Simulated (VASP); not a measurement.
Wanted: the native input for a VASP 6.6.1 run.

* Task: single point
* Functional: PBE
* Potentials or basis: VASP PAW PBE potentials, release 64 (La, Y_sv, O)
* Cutoff: 520 eV
* k mesh: 6 × 6 × 2
* Occupations: gaussian, width 0.02 eV
* Spin: no spin polarisation
* Dipole correction: no
* k mesh for the DOS: 9 × 9 × 3
* Occupations for the DOS: tetrahedron
* Further INCAR settings: ALGO = Normal; EDIFF = 1e-06

Crystal: LaY3O6.

```
La Y O
1.0
     3.74350    0.00000    0.00000
    -1.87175    3.24197    0.00000
     0.00000    0.00000   11.93893
La Y O
1 3 6
Direct
  0.33333 0.66667 0.11966
  0.66667 0.33333 0.37982
  0.66667 0.33333 0.86352
  0.33333 0.66667 0.62192
  0.66667 0.33333 0.18712
  0.66667 0.33333 0.67440
  0.33333 0.66667 0.33587
  0.33333 0.66667 0.81890
  0.00000 0.00000 0.99216
  0.00000 0.00000 0.50664
```

The input as run:

POSCAR

```
LaY3O6
1.0
    3.7435004791      0.0000000000      0.0000000000
   -1.8717502395      3.2419665140      0.0000000000
    0.0000000000      0.0000000000     11.9389337611
La Y O
1 3 6
Direct
    0.3333333333      0.6666666667      0.1196600073
    0.6666666667      0.3333333333      0.3798197559
    0.6666666667      0.3333333333      0.8635165497
    0.3333333333      0.6666666667      0.6219171353
    0.6666666667      0.3333333333      0.1871241325
    0.6666666667      0.3333333333      0.6744009774
    0.3333333333      0.6666666667      0.3358680269
    0.3333333333      0.6666666667      0.8188950931
    0.0000000000      0.0000000000      0.9921595543
    0.0000000000      0.0000000000      0.5066387679
```

INCAR.step1

```
SYSTEM = LaY3O6
PREC = Accurate
ENCUT = 520
EDIFF = 1E-6
ISMEAR = 0
SIGMA = 0.02
LREAL = .False.
LASPH = .True.
NELM = 200
ALGO = Normal
ISIF = 2
LWAVE = .False.
LCHARG = .True.
LMAXMIX = 6
GGA = PE
NBANDS = 51
GGA_COMPAT = .False.
NEDOS = 2001
LORBIT = 11
```

KPOINTS.step1

```
regular mesh
0
Gamma
  6 6 2
  0 0 0
```

INCAR.step2

```
SYSTEM = LaY3O6
PREC = Accurate
ENCUT = 520
EDIFF = 1E-6
ISMEAR = -5
SIGMA = 0.02
LREAL = .False.
LASPH = .True.
NELM = 200
ALGO = Normal
ISIF = 2
LWAVE = .False.
LCHARG = .False.
LMAXMIX = 6
GGA = PE
LORBIT = 10
NEDOS = 2001
ICHARG = 11
GGA_COMPAT = .False.
```

KPOINTS.step2

```
regular mesh
0
Gamma
  9 9 3
  0 0 0
```

Potentials or basis: VASP PAW PBE potentials, release 64 (La, Y_sv, O).

The run is started by

```bash
$ cat potpaw_PBE.64/La/POTCAR potpaw_PBE.64/Y_sv/POTCAR potpaw_PBE.64/O/POTCAR > POTCAR
$ cp INCAR.step1 INCAR
$ cp KPOINTS.step1 KPOINTS
$ mpirun -np 1 vasp_std > vasp.out
$ cp INCAR.step2 INCAR
$ cp KPOINTS.step2 KPOINTS
$ mpirun -np 1 vasp_std > vasp.out
```

Results of the run:

* Valence electrons inside the program's atomic spheres: La 8.68; Y 9.73, 9.76, 9.68; O 5.07, 5.05, 4.95 (each value once)

Run time: 9.8 min on 1 thread of Oxide Virtual Turin-like Processor, with other jobs on the host, peak memory 0.34 GiB.
